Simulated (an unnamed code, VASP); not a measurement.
## NaH: VASP beside the unnamed code

The input INCAR:

```
SYSTEM = NaH
PREC     = Accurate       ! precision mode
ENCUT    = 500            ! plane-wave cutoff, eV
EDIFF    = 1E-6           ! SCF threshold, eV
ISMEAR   = 0              ! smearing method
SIGMA    = 0.02           ! smearing width, eV
LREAL    = .False.        ! projectors in reciprocal space
LASPH    = .True.         ! aspherical terms in the spheres
NELM     = 120            ! most SCF steps
ALGO     = Normal         ! electronic algorithm
ISIF     = 2              ! what is computed and relaxed
LWAVE    = .False.        ! write WAVECAR
LCHARG   = .False.        ! write CHGCAR
GGA      = PE             ! functional
NBANDS   = 11             ! bands
GGA_COMPAT= .False.
```

File KPOINTS:

```
regular mesh
0
Gamma
  10 10 10
  0 0 0
```

Contents of POSCAR:

```
NaH
1.0
    3.0897821273      0.0000000000      0.0000000000
    0.0000000000      3.0897821273      0.0000000000
    0.0000000000      0.0000000000      3.0897821273
Na H
1 1
Direct
    0.0000000000      0.0000000000      0.0000000000
    0.5000000000      0.5000000000      0.5000000000
```

Input for the unnamed code:

```yaml
crystal:
  lattice:
    - [3.0897821273, 0.0, 0.0]
    - [0.0, 3.0897821273, 0.0]
    - [0.0, 0.0, 3.0897821273]
  atoms:
    - { symbol: Na, position: [0.0, 0.0, 0.0] }
    - { symbol: H, position: [0.5, 0.5, 0.5] }
basis:
  ecutwfc: 420
kpoints:
  mp_grid: { grid: [10, 10, 10] }
hamiltonian:
  xc: pbe
scf:
  occupations: { method: gaussian, width: 0.02 }
output:
  forces: true
  stress: true
  eigenvalues: true
  populations: true
```

Alike in both runs: task single point; functional PBE; k mesh 10 × 10 × 10; occupations gaussian, width 0.02 eV; no spin polarisation.

```csv
,VASP,unnamed code
version,VASP 6.6.1,unnamed code
potentials or method,"VASP PAW PBE potentials, release 64 (Na_pv, H), cutoff 500 eV","scalar-relativistic, plane waves, PAW"
valence electrons in the cell,8,10
```

The unnamed code gave:

- gap on the k mesh at the Fermi level (eV): 1.04
- least direct gap on the mesh (eV): 4.07
- pressure (GPa): -2.4

What did VASP give for the same quantities?

gap on the k mesh at the Fermi level (eV): 1.03; least direct gap on the mesh (eV): 4.06; pressure (GPa): -2.4.

The functional is the same, so the differences come from potentials, cutoffs and numerics. VASP's potentials hold 8 valence electrons a cell and the unnamed code's 10, so a difference there can come from the potentials and not from the codes.

How long it took:

- unnamed code: 2.9 s of wall time on 1 thread (processor not recorded), started by `dft run input.yaml --threads 1 --pin off --max-ram 1331MiB --backend cpu --events-out ev --progress --plain --runs-dir out`.

Each time is that of a single run on a shared host, so it is rough. A time includes anything else that the run computed. The unnamed code was a development build.
